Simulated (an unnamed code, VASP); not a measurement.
# BiSbTe2S in VASP and in the unnamed code

INCAR

```
PREC = Accurate
ENCUT = 600
EDIFF = 1E-6
ISMEAR = 0
SIGMA = 0.1
LREAL = F
LASPH = T
NELM = 100
ALGO = Normal
ISIF = 3
LWAVE = F
LCHARG = F
GGA = PE
IBRION = 2
NSW = 90
EDIFFG = -0.04
```

File KPOINTS:

```
regular mesh
0
Gamma
  6 6 4
```

POSCAR

```
BiSbTe2S
1.0
    5.3437324622      0.0000000000      0.0000000000
   -2.6718662311      4.6278080633      0.0000000000
    0.0000000000      0.0000000000      6.3264360737
Sb Bi Te S
1 1 2 1
Direct
    0.3333333333      0.6666666667      0.5000000000
    0.3333333333      0.6666666667      0.0000000000
    0.6666666667      0.3333333333      0.5000000000
    0.0000000000      0.0000000000      0.0000000000
    0.6666666667      0.3333333333      0.0000000000
```

Input for the unnamed code:

```yaml
crystal:
  lattice:
    - [5.3437324622, 0.0, 0.0]
    - [-2.6718662311, 4.6278080633, 0.0]
    - [0.0, 0.0, 6.3264360737]
  atoms:
    - { symbol: Sb, position: [0.3333333333, 0.6666666667, 0.5] }
    - { symbol: Bi, position: [0.3333333333, 0.6666666667, 0.0] }
    - { symbol: Te, position: [0.6666666667, 0.3333333333, 0.5] }
    - { symbol: Te, position: [0.0, 0.0, 0.0] }
    - { symbol: S, position: [0.6666666667, 0.3333333333, 0.0] }
basis:
  ecutwfc: 420
kpoints:
  mp_grid: { grid: [6, 6, 4] }
hamiltonian:
  xc: pbe
scf:
  occupations: { method: gaussian, width: 0.1 }
  lower_state_search: "off"
output:
  forces: true
  stress: true
  eigenvalues: true
relax:
  adjacent_minimum: "off"
  f_tol: 0.04
  max_steps: 70
  cell: { stress_tol: 0.4 }
```

Alike in both runs: task relaxation of cell and atoms; functional PBE; k mesh 6 × 6 × 4; occupations gaussian, width 0.1 eV; no spin polarisation.

```csv
,VASP,unnamed code
version,VASP 6.6.1,unnamed code
potentials or method,"VASP PAW PBE potentials, release 64 (Sb, Bi_d, Te, S)","scalar-relativistic, plane waves, PAW"
plane-wave cutoff (eV),600,420
valence electrons in the cell,38,68
```

VASP gave:

| Item | Value |
| --- | --- |
| gap on the k mesh at the Fermi level, each at its own relaxed structure (eV) | none |
| relaxed volume (Å³/atom) | 31.24 |
| relaxed length of the cell vector where the two differ most in proportion (Å) | 6.141 |

Question: What did the unnamed code give for the same quantities?

Answer: gap on the k mesh at the Fermi level, each at its own relaxed structure (eV): none; relaxed volume (Å³/atom): 31.48; relaxed length of the cell vector where the two differ most in proportion (Å): 6.165.

A gap of «none» marks a metal or a gap that the smearing closes. VASP's potentials hold 38 valence electrons a cell and the unnamed code's 68, so a difference there can come from the potentials and not from the codes.

Neither program's run includes spin-orbit coupling.

Run times:

- unnamed code: 84 s of wall time on 1 thread of an AMD EPYC 7R43 (Zen 3), started by `dft run input.yaml --threads 1 --pin off --max-ram 2560MiB --backend cpu --events-out ev --progress --plain --runs-dir out`.

Each run was timed once on a shared host, so it is rough. The unnamed code's time covers its whole relaxation, of 4 steps. The unnamed code was a development build.
